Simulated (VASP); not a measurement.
Here is a VASP 6.6.1 calculation.

File INCAR:

```
PREC = Accurate
ENCUT = 600
EDIFF = 1E-6
ISMEAR = 0
SIGMA = 0.1
LREAL = False
LASPH = True
NELM = 120
ALGO = Normal
ISIF = 2
LWAVE = False
LCHARG = False
GGA = PE
NBANDS = 34
GGA_COMPAT = False
```

The input KPOINTS:

```
Automatic mesh
0
Gamma
  6 6 4
```

POSCAR

```
WCF
1.0
    3.8349232400      0.0000000000      0.0000000000
   -1.9174616200      3.3211409400      0.0000000000
    0.0000000000      0.0000000000      6.9396526900
W C F
2 2 2
Direct
    0.3333333300      0.6666666700      0.2500000000
    0.6666666700      0.3333333300      0.7500000000
    0.3333333300      0.6666666700      0.7500000000
    0.6666666700      0.3333333300      0.2500000000
    0.0000000000      0.0000000000      0.0000000000
    0.0000000000      0.0000000000      0.5000000000
```

Potentials or basis: VASP PAW PBE potentials, release 64 (W_sv, C, F).

Launch:

```console
$ cat potpaw_PBE.64/W_sv/POTCAR potpaw_PBE.64/C/POTCAR potpaw_PBE.64/F/POTCAR > POTCAR
$ mpirun -np 1 vasp_std > vasp.out
```

Problem. Predict the pressure.

Solution. -31.8 GPa.

Problem. Predict the band gap on the k mesh.

Solution. Zero (bands 25 and 26 overlap by 0.79 eV).

Stress tensor (GPa, compression positive):
```
-39.78   0.00   0.00
  0.00 -39.78   0.00
  0.00   0.00 -15.98
```

Caveat: the stress differs along the axes, from -40 to -16 GPa; spin-orbit coupling is left out, which moves the levels of the heavy elements.

Cost: the PBE single point behind this (6 atoms in its input) took 59 s on one MPI rank of Intel Xeon 8259CL. The host was shared with other jobs.
